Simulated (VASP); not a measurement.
# TiO2 (rutile type) (P4_2/mnm) in VASP: notebook

The runs below take TiO2 (rutile type) through relaxation of cell and atoms, relaxation of shape and atoms at fixed volume, with PBE.

All numbers are computed with VASP 6.6.1; they aren't measurements. Logs are shortened: lines on timing, memory, paths and dates and some standing lists are left out, and cuts for length are marked.

## 1. The cell of the first run

It takes space group P4_2/mnm (No. 136, tetragonal). The conventional cell has a = 4.496 Å, b = 4.496 Å, c = 2.968 Å, α = 90.00°, β = 90.00°, γ = 90.00°. Within 2.6 Å of Ti (site symmetry mmm) lie 6 O at 1.93 to 1.94 Å. O (site symmetry m2m) has 3 Ti at 1.93 to 1.94 Å and 1 O at 2.48 Å within 2.6 Å.

## 2. Relaxation of cell and atoms, PBE

Contents of INCAR:

```
PREC = Accurate
ENCUT = 600
EDIFF = 1E-6
ISMEAR = -1
SIGMA = 0.08
LREAL = F
LASPH = T
NELM = 80
ALGO = Normal
ISIF = 3
LWAVE = F
LCHARG = F
GGA = PE
IBRION = 2
NSW = 60
EDIFFG = -0.005
```

Contents of KPOINTS:

```
Automatic mesh
0
Gamma
  8 8 11
```

Contents of POSCAR:

```
TiO2
1.0
    4.4964431302      0.0000000000      0.0000000000
    0.0000000000      4.4964431302      0.0000000000
    0.0000000000      0.0000000000      2.9676524660
Ti O
2 4
Direct
    0.0000000000      0.0000000000      0.0000000000
    0.5000000000      0.5000000000      0.5000000000
    0.3050000000      0.3050000000      0.0000000000
    0.6950000000      0.6950000000      0.0000000000
    0.8050000000      0.1950000000      0.5000000000
    0.1950000000      0.8050000000      0.5000000000
```

Potentials or basis: VASP PAW PBE potentials, release 64 (Ti_sv, O).

The run is started by

```console
> cat potpaw_PBE.64/Ti_sv/POTCAR potpaw_PBE.64/O/POTCAR > POTCAR
> mpirun -np 1 vasp_std > vasp.out
```

OUTCAR:

```text
PREC = Accurate
   ENCUT = 600
   EDIFF = 1E-6
   ISMEAR = -1
   LREAL = F
   LASPH = T
   NELM = 80
   ISIF = 3
   GGA = PE
   IBRION = 2
   NSW = 60
   EDIFFG = -0.005

 ion  position               nearest neighbor table
   1  0.000  0.000  0.000-   5 1.93   6 1.93   5 1.93   6 1.93   3 1.94   4 1.94
   2  0.500  0.500  0.500-   3 1.93   4 1.93   3 1.93   4 1.93   5 1.94   6 1.94
   3  0.305  0.305  0.000-   2 1.93   2 1.93   1 1.94
   4  0.695  0.695  0.000-   2 1.93   2 1.93   1 1.94
   5  0.805  0.195  0.500-   1 1.93   1 1.93   2 1.94
   6  0.195  0.805  0.500-   1 1.93   1 1.93   2 1.94

  LATTYP: Found a simple tetragonal cell.
 ALAT       =     4.4964431302
 C/A-ratio  =     0.6600000000

  Lattice vectors:

 A1 = (   4.4964431302,   0.0000000000,   0.0000000000)
 A2 = (   0.0000000000,   4.4964431302,   0.0000000000)
 A3 = (   0.0000000000,   0.0000000000,   2.9676524660)

Analysis of symmetry for initial positions (statically):
=====================================================================
 Subroutine PRICEL returns:
 Original cell was already a primitive cell.

 Routine SETGRP: Setting up the symmetry group for a
 simple tetragonal supercell.

 Subroutine GETGRP returns: Found 16 space group operations
 (whereof  8 operations were pure point group operations)
 out of a pool of 16 trial point group operations.

The static configuration has the point symmetry D_2h.
 The point group associated with its full space group is D_4h.

Analysis of symmetry for dynamics (positions and initial velocities):
=====================================================================
 Subroutine PRICEL returns:
 Original cell was already a primitive cell.

 Routine SETGRP: Setting up the symmetry group for a
 simple tetragonal supercell.

 Subroutine GETGRP returns: Found 16 space group operations
 (whereof  8 operations were pure point group operations)
 out of a pool of 16 trial point group operations.

The dynamic configuration has the point symmetry D_2h.
 The point group associated with its full space group is D_4h.

 Subroutine INISYM returns: Found 16 space group operations
 (whereof  8 operations are pure point group operations),
 and found     1 'primitive' translations

----------------------------------------------------------------------------------------

                                     Primitive cell

  volume of cell :      60.0000

  direct lattice vectors                    reciprocal lattice vectors
     4.496443130  0.000000000  0.000000000     0.222398009  0.000000000  0.000000000
     0.000000000  4.496443130  0.000000000     0.000000000  0.222398009  0.000000000
     0.000000000  0.000000000  2.967652466     0.000000000  0.000000000  0.336966680

  length of vectors
     4.496443130  4.496443130  2.967652466     0.222398009  0.222398009  0.336966680

  position of ions in fractional coordinates (direct lattice)
     0.000000000  0.000000000  0.000000000
     0.500000000  0.500000000  0.500000000
     0.305000000  0.305000000  0.000000000
     0.695000000  0.695000000  0.000000000
     0.805000000  0.195000000  0.500000000
     0.195000000  0.805000000  0.500000000

  ion indices of the primitive-cell ions
   primitive index   ion index
                 1           1
                 2           2
                 3           3
                 4           4
                 5           5
                 6           6

----------------------------------------------------------------------------------------

 KPOINTS: Automatic mesh

Automatic generation of k-mesh.
 Grid dimensions read from file:
 generate k-points for:    8    8   11

 Generating k-lattice:

  Cartesian coordinates                     Fractional coordinates (reciprocal lattice)
     0.027799751  0.000000000  0.000000000     0.125000000  0.000000000  0.000000000
     0.000000000  0.027799751  0.000000000     0.000000000  0.125000000  0.000000000
     0.000000000  0.000000000  0.030633335     0.000000000  0.000000000  0.090909091

  Length of vectors
     0.027799751  0.027799751  0.030633335

  Shift w.r.t. Gamma in fractional coordinates (k-lattice)
     0.000000000  0.000000000  0.000000000

 Subroutine IBZKPT returns following result:
 ===========================================

 Found     90 irreducible k-points:

 Following reciprocal coordinates:
            Coordinates               Weight
  0.000000  0.000000  0.000000      1.000000
  0.125000  0.000000  0.000000      4.000000
  0.250000  0.000000  0.000000      4.000000
  0.375000  0.000000  0.000000      4.000000
  0.500000  0.000000  0.000000      2.000000
  0.125000  0.125000  0.000000      4.000000
[... 16 lines left out ...]
  0.375000  0.125000  0.090909     16.000000
  0.500000  0.125000  0.090909      8.000000
 [... further k-points ...]
   k-points           NKPTS =     90   k-points in BZ     NKDIM =     90   number of bands    NBANDS=     28
   number of dos      NEDOS =    301   number of ions     NIONS =      6
   total plane-waves  NPLWV =  31104
   dimension x,y,z NGX =    36 NGY =   36 NGZ =   24
   dimension x,y,z NGXF=    72 NGYF=   72 NGZF=   48
   ions per type =               2   4
   NGX,Y,Z   is equivalent  to a cutoff of  13.31, 13.31, 13.44 a.u.
   NGXF,Y,Z  is equivalent  to a cutoff of  26.62, 26.62, 26.89 a.u.
 SYSTEM =  unknown system
   PREC   = accura    normal or accurate (medium, high low for compatibility)
   ISTART =      0    job   : 0-new  1-cont  2-samecut
   ICHARG =      2    charge: 1-file 2-atom 10-const
   ISPIN  =      1    spin polarized calculation?
   LNONCOLLINEAR =      F non collinear calculations
   LSORBIT =      F    spin-orbit coupling
   LASPH  =      T    aspherical Exc in radial PAW
   ENCUT  =  600.0 eV  44.10 Ry    6.64 a.u.   8.98  8.98  5.93*2*pi/ulx,y,z
   NELM   =     80;   NELMIN=  2; NELMDL= -5     # of ELM steps
   EDIFF  = 0.1E-05   stopping-criterion for ELM
   LREAL  =      F    real-space projection
   EDIFFG = -.5E-02   stopping-criterion for IOM
   NSW    =     60    number of steps for IOM
   IBRION =      2    ionic relax: 0-MD 1-quasi-New 2-CG
   NFREE  =      1    steps in history (QN), initial steepest desc. (CG)
   ISIF   =      3    stress and relaxation
   ISYM   =      2    0-nonsym 1-usesym 2-fastsym
   POTIM  = 0.5000    time-step for ionic-motion
   TEBEG  =    0.0;   TEEND  =   0.0 temperature during run
   PSTRESS=    0.0 pullay stress
   NELECT =      48.0000    total number of electrons
   NUPDOWN=      -1.0000    fix difference up-down
   EMIN   =  10.00;   EMAX   =-10.00  energy-range for DOS
   EFERMI =   0.00;   METHOD = LEGACY
   ISMEAR =    -1;   SIGMA  =   0.08  broadening in eV -4-tet -1-fermi 0-gaus
   EFERMI_NEDOS =   21; number of points for ismear=-14 and -15
   IALGO  =     38    algorithm
   IMIX   =      4    mixing-type and parameters
     AMIX     =   0.40;   BMIX     =  1.00
     AMIX_MAG =   1.60;   BMIX_MAG =  1.00
  volume/ion in A,a.u.               =      10.00        67.48
  Fermi-wavevector in a.u.,A,eV,Ry     =   1.519748  2.871907 31.424465  2.309633
  Thomas-Fermi vector in A             =   2.628692
   LORBIT       =      0    0 simple, 1 ext, 2 COOP (PROOUT), +10 PAW based schemes
   GGA     = PE    functional components
   LHFCALC =     F    Hartree Fock is set to
   AEXX    =    0.0000 exact exchange contribution
   IVDW    =     0    specifies the selected vdW correction
   LEPSILON=     F    determine dielectric tensor
   LRPA    =     F    only Hartree local field effects (RPA)
 conjugate gradient relaxation of ions
 non-spin polarized calculation
  energy-cutoff  :      600.00
  volume of cell :       60.00
 maximum number of plane-waves:      2028
 NGX is ok and might be reduce to    36

--------------------------------------- Ionic step        1  -------------------------------------------

 number of electron      47.9999980 magnetization

 Free energy of the ion-electron system (eV)
  ---------------------------------------------------
  ext. energy  EPLUGINS =         0.00000000
  ---------------------------------------------------
  free energy    TOTEN  =       -53.47361530 eV

  energy without entropy =      -53.47361465  energy(sigma->0) =      -53.47361498

------------------------ aborting loop because EDIFF is reached ----------------------------------------

  FORCE on cell =-STRESS in cart. coord.  units (eV):
  Direction    XX          YY          ZZ          XY          YZ          ZX
  --------------------------------------------------------------------------------------
  -------------------------------------------------------------------------------------
  Total        6.3260081      6.3260081      4.4965761      0.0000000      0.0000000      0.0000000
  in kB      168.9231115    168.9231115    120.0718726      0.0000000      0.0000000      0.0000000
  external PRESSURE =     152.6393652 kB  Pullay stress =       0.0000000 kB
[... 101 lines left out ...]
  FREE ENERGIE OF THE ION-ELECTRON SYSTEM (eV)
  ---------------------------------------------------
  free  energy   TOTEN  =       -53.6513687726 eV

  energy  without entropy=      -53.6513668197  energy(sigma->0) =      -53.65136780

[... ionic steps 4 to 11 ...]

--------------------------------------- Ionic step       12  -------------------------------------------

 number of electron      48.0000019 magnetization

------------------------ aborting loop because EDIFF is reached ----------------------------------------
[... 75 lines left out ...]
--------------------------------------- Ionic step       14  -------------------------------------------

 number of electron      48.0000020 magnetization

 Free energy of the ion-electron system (eV)
  ---------------------------------------------------
  ext. energy  EPLUGINS =         0.00000000
  ---------------------------------------------------
  free energy    TOTEN  =       -53.67487439 eV

  energy without entropy =      -53.67487286  energy(sigma->0) =      -53.67487362

 E-fermi :   5.4262     XC(G=0): -11.2736

 val. band max:        4.5591533753   @ k =   0.0000   0.0000   0.0000
 cond. band min:       6.3819281153   @ k =   0.0000   0.0000   0.0000
 fundamental gap:      1.8227747400
 Fermi energy:         5.4261760136

 k-point     1 :       0.0000    0.0000    0.0000
  band No.  band energies     occupation
      1     -52.4140      2.00000
      2     -52.3994      2.00000
      3     -28.6986      2.00000
      4     -28.6986      2.00000
      5     -28.5504      2.00000
      6     -28.5504      2.00000
[... 733 lines left out ...]
     27       7.4489      0.00000
     28       7.4489      0.00000

 [... further k-points ...]

------------------------ aborting loop because EDIFF is reached ----------------------------------------

  FORCE on cell =-STRESS in cart. coord.  units (eV):
  Direction    XX          YY          ZZ          XY          YZ          ZX
  --------------------------------------------------------------------------------------
  -------------------------------------------------------------------------------------
  Total       -0.0166599     -0.0166599      0.0003159     -0.0000000      0.0000000      0.0000000
  in kB       -0.4168016     -0.4168016      0.0079044     -0.0000000      0.0000000      0.0000000
  external PRESSURE =      -0.2752329 kB  Pullay stress =       0.0000000 kB
[... 21 lines left out ...]
  FREE ENERGIE OF THE ION-ELECTRON SYSTEM (eV)
  ---------------------------------------------------
  free  energy   TOTEN  =       -53.6748743894 eV

  energy  without entropy=      -53.6748728598  energy(sigma->0) =      -53.67487362

 reached required accuracy - stopping structural energy minimisation
```

It took 8.6 min on 1 thread of Intel Xeon Platinum 8488C (Sapphire Rapids), shared host; peak memory 0.29 GiB.

What came out:

```yaml
Free_energy: -53.6749 eV
Relaxed_volume: 10.67 Å³/atom
Relaxed_cell: a = 4.646 Å, b = 4.646 Å, c = 2.967 Å, α = 90.00°, β = 90.00°, γ = 90.00°
Space_group_after_relaxing_to_0.1_Å: P4_2/mnm (No. 136)
Energy_gained_by_relaxing: 33.5 meV/atom
Ionic_steps: 14
Pressure_after_relaxing: 0.0 GPa
Largest_force_after_relaxing: 0.004 eV/Å
Band_gap_on_the_k_mesh: 1.82 eV
```

Forces in eV/Å, atoms in the order of the input:
```
Ti   0.000  0.000  0.000
Ti   0.000  0.000  0.000
O    0.003  0.003  0.000
O   -0.003 -0.003  0.000
O    0.003 -0.003  0.000
O   -0.003  0.003  0.000
```

Step by step:
| step | energy change (eV) | largest force (eV/Å) | pressure (GPa) | volume (Å³) |
| --- | --- | --- | --- | --- |
| 1 | 0.0000 | 0.2596 | 15.26 | 60.00 |
| 2 | 0.0554 | 0.4457 | -14.47 | 68.65 |
| 3 | -0.1778 | 0.1025 | -0.57 | 63.84 |
| 4 | -0.1778 | 0.0961 | -0.32 | 63.76 |
| 5 | -0.1991 | 0.0359 | 0.02 | 63.91 |
| 6 | -0.2012 | 0.0116 | 0.22 | 63.96 |
| 7 | -0.2012 | 0.0086 | 0.23 | 63.96 |
| 8 | -0.2012 | 0.0103 | -0.20 | 64.11 |
| 9 | -0.2012 | 0.0098 | -0.03 | 64.03 |
| 10 | -0.2012 | 0.0095 | -0.03 | 64.03 |
| 11 | -0.2012 | 0.0094 | 0.07 | 64.00 |
| 12 | -0.2012 | 0.0098 | 0.05 | 64.03 |
| 13 | -0.2012 | 0.0102 | 0.06 | 64.03 |
| 14 | -0.2013 | 0.0041 | -0.03 | 64.04 |

Final structure:
```
CELL_PARAMETERS angstrom
4.64605 0.00000 0.00000
0.00000 4.64605 0.00000
0.00000 0.00000 2.96678
ATOMIC_POSITIONS crystal
Ti 0.00000 0.00000 0.00000
Ti 0.50000 0.50000 0.50000
O 0.30497 0.30497 0.00000
O 0.69503 0.69503 0.00000
O 0.80497 0.19503 0.50000
O 0.19503 0.80497 0.50000
```

Levels at points of the mesh, in eV from the valence-band top:
| k point | band 21 | band 22 | band 23 | band 24 | band 25 | band 26 | band 27 | band 28 |
| --- | --- | --- | --- | --- | --- | --- | --- | --- |
| (0.00, 0.00, 0.00) | -0.67 | -0.43 | -0.43 | 0.00 | 1.82 | 2.10 | 2.37 | 2.45 |
| (0.50, 0.00, 0.00) | -1.56 | -1.56 | -0.71 | -0.71 | 2.47 | 2.47 | 2.93 | 2.93 |
| (0.50, 0.50, 0.00) | -1.25 | -1.25 | -1.04 | -1.04 | 1.85 | 1.85 | 2.47 | 2.47 |

(Continued in part 2 of 2.)
